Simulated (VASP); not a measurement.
# Mg2Cd3S2 (P3m1) in VASP: single point with PBE

Aim: the single point of Mg2Cd3S2 with PBE.

Everything below comes from runs of VASP 6.6.1. Logs are shortened: lines on timing, memory, paths and dates and some standing lists are left out, and cuts for length are marked.

**1. The cell of the first run**

The structure is trigonal, space group P3m1 (No. 156). Conventional cell: a = 3.662 Å, b = 3.662 Å, c = 13.008 Å, α = 90.00°, β = 90.00°, γ = 120.00°. Within 3.4 Å of Mg (site symmetry 3m) lie 6 S at 2.54 to 2.68 Å and 1 Cd at 3.25 Å. Within 3.3 Å of Mg (site symmetry 3m) lie 3 S at 2.54 Å and 3 Cd at 3.11 Å. Within 3.7 Å of Cd (site symmetry 3m) lie 3 S at 2.80 Å and 9 Cd at 3.04 to 3.66 Å and 1 Mg at 3.25 Å. Cd (site symmetry 3m) has 10 Cd at 3.09 to 4.43 Å and 3 Mg at 3.11 Å and 3 S at 4.25 Å within 4.5 Å. Cd (site symmetry 3m) has 12 Cd at 3.04 to 3.66 Å within 4.0 Å. S (site symmetry 3m) has 6 Mg at 2.54 to 2.68 Å within 3.3 Å. S (site symmetry 3m) has 3 Mg at 2.54 Å and 3 Cd at 2.80 Å within 3.4 Å.

**2. Single point, PBE**

Input file INCAR:

```
PREC = Accurate
ENCUT = 600
EDIFF = 1E-6
ISMEAR = 0
SIGMA = 0.2
LREAL = False
LASPH = True
NELM = 120
ALGO = Normal
ISIF = 2
LWAVE = False
LCHARG = False
GGA = PE
NBANDS = 35
GGA_COMPAT = False
```

Input file KPOINTS:

```
Automatic mesh
0
Gamma
  5 5 2
```

Input file POSCAR:

```
Mg2Cd3S2
1.0
    3.6616719108      0.0000000000      0.0000000000
   -1.8308359554      3.1711008951      0.0000000000
    0.0000000000      0.0000000000     13.0075569784
Mg Cd S
2 3 2
Direct
    0.3333333333      0.6666666667      0.1112946587
    0.0000000000      0.0000000000      0.3454521314
    0.3333333333      0.6666666667      0.8616119669
    0.3333333333      0.6666666667      0.5211345377
    0.6666666667      0.3333333333      0.6939608324
    0.6666666667      0.3333333333      0.2376065694
    0.0000000000      0.0000000000      0.0029393035
```

Potentials or basis: VASP PAW PBE potentials, release 64 (Mg, Cd, S).

Run with:

```console
> cat potpaw_PBE.64/Mg/POTCAR potpaw_PBE.64/Cd/POTCAR potpaw_PBE.64/S/POTCAR > POTCAR
> mpirun -np 1 vasp_std > vasp.out
```

OUTCAR:

```text
PREC = Accurate
   ENCUT = 600
   EDIFF = 1E-6
   ISMEAR = 0
   LREAL = False
   LASPH = True
   NELM = 120
   ISIF = 2
   GGA = PE

 ion  position               nearest neighbor table
   1  0.333  0.667  0.111-   7 2.54   7 2.54   7 2.54   6 2.68   6 2.68   6 2.68   3 3.25
   2  0.000  0.000  0.345-   6 2.54   6 2.54   6 2.54   4 3.11   4 3.11   4 3.11
   3  0.333  0.667  0.862-   7 2.80   7 2.80   7 2.80   5 3.04   5 3.04   5 3.04   1 3.25
   4  0.333  0.667  0.521-   5 3.09   5 3.09   5 3.09   2 3.11   2 3.11   2 3.11
   5  0.667  0.333  0.694-   3 3.04   3 3.04   3 3.04   4 3.09   4 3.09   4 3.09
   6  0.667  0.333  0.238-   2 2.54   2 2.54   2 2.54   1 2.68   1 2.68   1 2.68
   7  0.000  0.000  0.003-   1 2.54   1 2.54   1 2.54   3 2.80   3 2.80   3 2.80

  LATTYP: Found a hexagonal cell.
 ALAT       =     3.6616719108
 C/A-ratio  =     3.5523545788

  Lattice vectors:

 A1 = (   3.6616719108,   0.0000000000,   0.0000000000)
 A2 = (  -1.8308359554,   3.1711008951,   0.0000000000)
 A3 = (   0.0000000000,   0.0000000000,  13.0075569784)

Analysis of symmetry for initial positions (statically):
=====================================================================
 Subroutine PRICEL returns:
 Original cell was already a primitive cell.

 Routine SETGRP: Setting up the symmetry group for a
 hexagonal supercell.

 Subroutine GETGRP returns: Found  6 space group operations
 (whereof  6 operations were pure point group operations)
 out of a pool of 24 trial point group operations.

The static configuration has the point symmetry C_3v.

Analysis of symmetry for dynamics (positions and initial velocities):
=====================================================================
 Subroutine PRICEL returns:
 Original cell was already a primitive cell.

 Routine SETGRP: Setting up the symmetry group for a
 hexagonal supercell.

 Subroutine GETGRP returns: Found  6 space group operations
 (whereof  6 operations were pure point group operations)
 out of a pool of 24 trial point group operations.

The dynamic configuration has the point symmetry C_3v.

 Subroutine INISYM returns: Found  6 space group operations
 (whereof  6 operations are pure point group operations),
 and found     1 'primitive' translations

----------------------------------------------------------------------------------------

                                     Primitive cell

  volume of cell :     151.0377

  direct lattice vectors                    reciprocal lattice vectors
     3.661671911  0.000000000  0.000000000     0.273099290  0.157673949  0.000000000
    -1.830835955  3.171100895  0.000000000     0.000000000  0.315347897  0.000000000
     0.000000000  0.000000000 13.007556978     0.000000000  0.000000000  0.076878387

  length of vectors
     3.661671911  3.661671911 13.007556978     0.315347897  0.315347897  0.076878387

  position of ions in fractional coordinates (direct lattice)
     0.333333333  0.666666667  0.111294659
     0.000000000  0.000000000  0.345452131
     0.333333333  0.666666667  0.861611967
     0.333333333  0.666666667  0.521134538
     0.666666667  0.333333333  0.693960832
     0.666666667  0.333333333  0.237606569
     0.000000000  0.000000000  0.002939303

  ion indices of the primitive-cell ions
   primitive index   ion index
                 1           1
                 2           2
                 3           3
                 4           4
                 5           5
                 6           6
                 7           7

----------------------------------------------------------------------------------------

 KPOINTS: Automatic mesh

Automatic generation of k-mesh.
 Grid dimensions read from file:
 generate k-points for:    5    5    2

 Generating k-lattice:

  Cartesian coordinates                     Fractional coordinates (reciprocal lattice)
     0.054619858  0.031534790  0.000000000     0.200000000  0.000000000  0.000000000
     0.000000000  0.063069579  0.000000000     0.000000000  0.200000000  0.000000000
     0.000000000  0.000000000  0.038439194     0.000000000  0.000000000  0.500000000

  Length of vectors
     0.063069579  0.063069579  0.038439194

  Shift w.r.t. Gamma in fractional coordinates (k-lattice)
     0.000000000  0.000000000  0.000000000

 Subroutine IBZKPT returns following result:
 ===========================================

 Found     10 irreducible k-points:

 Following reciprocal coordinates:
            Coordinates               Weight
  0.000000  0.000000  0.000000      1.000000
  0.200000  0.000000  0.000000      6.000000
  0.400000 -0.000000  0.000000      6.000000
  0.200000  0.200000  0.000000      6.000000
  0.400000  0.200000  0.000000      6.000000
  0.000000  0.000000  0.500000      1.000000
  0.200000  0.000000  0.500000      6.000000
  0.400000 -0.000000  0.500000      6.000000
  0.200000  0.200000  0.500000      6.000000
  0.400000  0.200000  0.500000      6.000000
   k-points           NKPTS =     10   k-points in BZ     NKDIM =     10   number of bands    NBANDS=     35
   number of dos      NEDOS =    301   number of ions     NIONS =      7
   total plane-waves  NPLWV =  97200
   dimension x,y,z NGX =    30 NGY =   30 NGZ =  108
   dimension x,y,z NGXF=    60 NGYF=   60 NGZF=  216
   ions per type =               2   3   2
   NGX,Y,Z   is equivalent  to a cutoff of  13.62, 13.62, 13.80 a.u.
   NGXF,Y,Z  is equivalent  to a cutoff of  27.24, 27.24, 27.61 a.u.
 SYSTEM =  unknown system
   PREC   = accura    normal or accurate (medium, high low for compatibility)
   ISTART =      0    job   : 0-new  1-cont  2-samecut
   ICHARG =      2    charge: 1-file 2-atom 10-const
   ISPIN  =      1    spin polarized calculation?
   LNONCOLLINEAR =      F non collinear calculations
   LSORBIT =      F    spin-orbit coupling
   LASPH  =      T    aspherical Exc in radial PAW
   ENCUT  =  600.0 eV  44.10 Ry    6.64 a.u.   7.31  7.31 25.98*2*pi/ulx,y,z
   NELM   =    120;   NELMIN=  2; NELMDL= -5     # of ELM steps
   EDIFF  = 0.1E-05   stopping-criterion for ELM
   LREAL  =      F    real-space projection
   EDIFFG = 0.1E-04   stopping-criterion for IOM
   NSW    =      0    number of steps for IOM
   IBRION =     -1    ionic relax: 0-MD 1-quasi-New 2-CG
   NFREE  =      0    steps in history (QN), initial steepest desc. (CG)
   ISIF   =      2    stress and relaxation
   ISYM   =      2    0-nonsym 1-usesym 2-fastsym
   POTIM  = 0.5000    time-step for ionic-motion
   TEBEG  =    0.0;   TEEND  =   0.0 temperature during run
   PSTRESS=    0.0 pullay stress
   NELECT =      52.0000    total number of electrons
   NUPDOWN=      -1.0000    fix difference up-down
   EMIN   =  10.00;   EMAX   =-10.00  energy-range for DOS
   EFERMI =   0.00;   METHOD = LEGACY
   ISMEAR =     0;   SIGMA  =   0.20  broadening in eV -4-tet -1-fermi 0-gaus
   EFERMI_NEDOS =   21; number of points for ismear=-14 and -15
   IALGO  =     38    algorithm
   IMIX   =      4    mixing-type and parameters
     AMIX     =   0.40;   BMIX     =  1.00
     AMIX_MAG =   1.60;   BMIX_MAG =  1.00
  volume/ion in A,a.u.               =      21.58       145.61
  Fermi-wavevector in a.u.,A,eV,Ry     =   1.147398  2.168268 17.912381  1.316523
  Thomas-Fermi vector in A             =   2.284078
   LORBIT       =      0    0 simple, 1 ext, 2 COOP (PROOUT), +10 PAW based schemes
   GGA     = PE    functional components
   LHFCALC =     F    Hartree Fock is set to
   AEXX    =    0.0000 exact exchange contribution
   IVDW    =     0    specifies the selected vdW correction
   LEPSILON=     F    determine dielectric tensor
   LRPA    =     F    only Hartree local field effects (RPA)
 non-spin polarized calculation
 Gauss-broadening in eV      SIGMA  =   0.20
  energy-cutoff  :      600.00
  volume of cell :      151.04
 maximum number of plane-waves:      5068
 NGX is ok and might be reduce to    30

 number of electron      52.0000011 magnetization

 Free energy of the ion-electron system (eV)
  ---------------------------------------------------
  ext. energy  EPLUGINS =         0.00000000
  ---------------------------------------------------
  free energy    TOTEN  =       -17.80843876 eV

  energy without entropy =      -17.75437546  energy(sigma->0) =      -17.78140711

 E-fermi :   3.2889     XC(G=0):  -9.8034

 val. band max:        3.1508570390   @ k =   0.4000   0.2000   0.0000
 cond. band min:       3.3098343715   @ k =   0.2000   0.2000   0.5000
 fundamental gap:      0.1589773325
 Fermi energy:         3.2888743422

 k-point     1 :       0.0000    0.0000    0.0000
  band No.  band energies     occupation
      1     -10.7294      2.00000
      2      -9.9923      2.00000
      3      -5.7783      2.00000
      4      -5.7190      2.00000
      5      -5.7190      2.00000
      6      -5.6020      2.00000
[... 27 lines left out ...]
     34      10.0140      0.00000
     35      10.8830      0.00000

 k-point     2 :       0.2000    0.0000    0.0000
  band No.  band energies     occupation
      1     -10.4303      2.00000
      2      -9.7625      2.00000
      3      -5.7755      2.00000
      4      -5.7165      2.00000
      5      -5.7024      2.00000
      6      -5.5685      2.00000
[... 27 lines left out ...]
     34       9.2727      0.00000
     35       9.4922      0.00000

 k-point     3 :       0.4000   -0.0000    0.0000
  band No.  band energies     occupation
      1      -9.8207      2.00000
      2      -9.3608      2.00000
      3      -5.8241      2.00000
      4      -5.7601      2.00000
      5      -5.7236      2.00000
      6      -5.6422      2.00000
[... 27 lines left out ...]
     34       8.4702      0.00000
     35       9.1877      0.00000
[... 191 lines left out ...]
 k-point     9 :       0.2000    0.2000    0.5000
  band No.  band energies     occupation
      1      -9.9621      2.00000
      2      -9.4375      2.00000
      3      -5.7878      2.00000
      4      -5.7370      2.00000
      5      -5.6613      2.00000
      6      -5.6066      2.00000
[... 27 lines left out ...]
     34       8.4110      0.00000
     35       8.6612      0.00000

 k-point    10 :       0.4000    0.2000    0.5000
  band No.  band energies     occupation
      1      -9.6004      2.00000
      2      -9.2328      2.00000
      3      -5.8267      2.00000
      4      -5.7390      2.00000
      5      -5.6541      2.00000
      6      -5.6200      2.00000
[... 27 lines left out ...]
     34       8.0862      0.00000
     35       8.6781      0.00000

------------------------ aborting loop because EDIFF is reached ----------------------------------------

  FORCE on cell =-STRESS in cart. coord.  units (eV):
  Direction    XX          YY          ZZ          XY          YZ          ZX
  --------------------------------------------------------------------------------------
  -------------------------------------------------------------------------------------
  Total        0.0336776      0.0336776      0.1345603      0.0000000      0.0000000     -0.0000000
  in kB        0.3572449      0.3572449      1.4273886      0.0000000      0.0000000     -0.0000000
  external PRESSURE =       0.7139595 kB  Pullay stress =       0.0000000 kB

 VOLUME and BASIS-vectors are now :
 -----------------------------------------------------------------------------
  energy-cutoff  :      600.00
  volume of cell :      151.04
      direct lattice vectors                 reciprocal lattice vectors
     3.661671911  0.000000000  0.000000000     0.273099290  0.157673949  0.000000000
    -1.830835955  3.171100895  0.000000000     0.000000000  0.315347897  0.000000000
     0.000000000  0.000000000 13.007556978     0.000000000  0.000000000  0.076878387

 POSITION                                       TOTAL-FORCE (eV/Angst)
 -----------------------------------------------------------------------------------
     -0.00000      2.11407      1.44767         0.000000      0.000000      0.014902
      0.00000      0.00000      4.49349         0.000000     -0.000000     -0.011244
     -0.00000      2.11407     11.20747         0.000000     -0.000000     -0.026371
     -0.00000      2.11407      6.77869         0.000000      0.000000      0.002216
      1.83084      1.05703      9.02674        -0.000000      0.000000      0.003590
      1.83084      1.05703      3.09068         0.000000     -0.000000     -0.031534
      0.00000      0.00000      0.03823         0.000000      0.000000      0.048441
 -----------------------------------------------------------------------------------
    total drift:                               -0.000000      0.000000      0.002031

  FREE ENERGIE OF THE ION-ELECTRON SYSTEM (eV)
  ---------------------------------------------------
  free  energy   TOTEN  =       -17.8084387587 eV

  energy  without entropy=      -17.7543754595  energy(sigma->0) =      -17.78140711
```

It took 81 s on 1 thread of Intel Xeon (Emerald Rapids), shared host; peak memory 0.32 GiB.

What came out:

* Free energy: -17.8084 eV
* Pressure: 0.1 GPa
* Largest force: 0.048 eV/Å
* Band gap on the k mesh: zero (bands 26 and 27 overlap by 0.26 eV)

Forces in eV/Å, atoms in the order of the input:
```
Mg   0.000  0.000  0.015
Mg   0.000  0.000 -0.011
Cd   0.000  0.000 -0.026
Cd   0.000  0.000  0.002
Cd   0.000  0.000  0.004
S    0.000  0.000 -0.032
S    0.000  0.000  0.048
```

Levels at points of the mesh, in eV from the Fermi level:
```
           k point  band 22  band 23  band 24  band 25  band 26  band 27  band 28  band 29  band 30  band 31
(0.00, 0.00, 0.00)    -2.06    -2.06    -1.81    -1.33    -1.33     2.52     2.87     4.06     5.90     5.90
(0.00, 0.00, 0.50)    -2.06    -2.06    -1.33    -1.33    -0.83     1.52     3.20     4.63     5.90     5.90
```

Caveat: the k points lie up to 0.40 Å⁻¹ apart; semilocal functionals underestimate gaps, and a narrow one can read as zero.

The gap in the log of VASP goes by the Fermi energy; the results here count the filled bands.